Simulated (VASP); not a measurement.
Set up this calculation in VASP 6.6.1, as the native input.

```yaml
Task: single point
Functional: HSE06
Potentials_or_basis: VASP PAW PBE potentials, release 64 (Sn_d, O)
Cutoff: 520 eV
k_mesh: 6 × 6 × 6
Occupations: fermi-dirac, width 0.02 eV
Spin: no spin polarisation
Dipole_correction: no
Grid_for_exact_exchange_PRECFOCK: Normal
Further_INCAR_settings: ALGO = Normal; EDIFF = 1e-06; NBANDS = 20
Share_of_exact_exchange: 0.25
Screening_parameter: 0.2079 1/Å
```

The system is SnO2.

```
CELL_PARAMETERS angstrom
0.05861 2.59207 2.59207
2.59207 0.05861 2.59207
2.59207 2.59207 0.05861
ATOMIC_POSITIONS crystal
Sn 0.00000 0.00000 0.00000
O 0.24978 0.24978 0.24978
O 0.75022 0.75022 0.75022
```

This cell differs from its parent crystal: strain along [111] +3.5%.

One way to write it, as run:

POSCAR

```
SnO2
1.0
    0.0586075359      2.5920745063      2.5920745063
    2.5920745063      0.0586075359      2.5920745063
    2.5920745063      2.5920745063      0.0586075359
Sn O
1 2
Direct
    0.0000000000      0.0000000000      0.0000000000
    0.2497762020      0.2497762020      0.2497762020
    0.7502237980      0.7502237980      0.7502237980
```

INCAR.step1

```
ALGO = Normal
EDIFF = 1E-5
ENCUT = 520
GGA = PE
ISIF = 2
ISMEAR = -1
KPAR = 2
LASPH = True
LREAL = False
LWAVE = True
NBANDS = 20
NELM = 100
PREC = Accurate
SIGMA = 0.02
```

INCAR.step2

```
ALGO = Normal
EDIFF = 1E-6
ENCUT = 520
GGA = PE
HFSCREEN = 0.2079
ISIF = 2
ISMEAR = -1
ISTART = 1
KPAR = 2
LASPH = True
LCHARG = True
LHFCALC = True
LREAL = False
LVHAR = True
LWAVE = False
NBANDS = 20
NELM = 100
PREC = Accurate
PRECFOCK = Normal
SIGMA = 0.02
```

KPOINTS

```
k-points
0
Gamma
  6 6 6
```

Potentials or basis: VASP PAW PBE potentials, release 64 (Sn_d, O).

Launch:

```sh
$ cat potpaw_PBE.64/Sn_d/POTCAR potpaw_PBE.64/O/POTCAR > POTCAR
$ cp INCAR.step1 INCAR
$ mpirun -np 2 vasp_std > vasp.out
$ cp INCAR.step2 INCAR
$ mpirun -np 2 vasp_std > vasp.out
```

Results of the run:

```json
{
 "Pressure": "-8.8 GPa",
 "Largest force": "0.026 eV/Å",
 "Band gap on the k mesh": "1.33 eV (least direct gap 2.56 eV)"
}
```

Caveat: the cell differs from its parent crystal (strain along [111] +3.5%); the cell stands under tension; the structure was generated, so it needn't be the stable form of SnO2; the PAW data sets were made with another functional, which shifts forces and pressure a little; spin-orbit coupling is left out, which moves the levels of the heavy elements.

It took 99 min on 2 MPI ranks on Intel(R) Xeon(R) Platinum 8259CL CPU @ 2.50GHz (Skylake/Cascade Lake), with other jobs on the host, peak memory 0.28 GiB a rank.
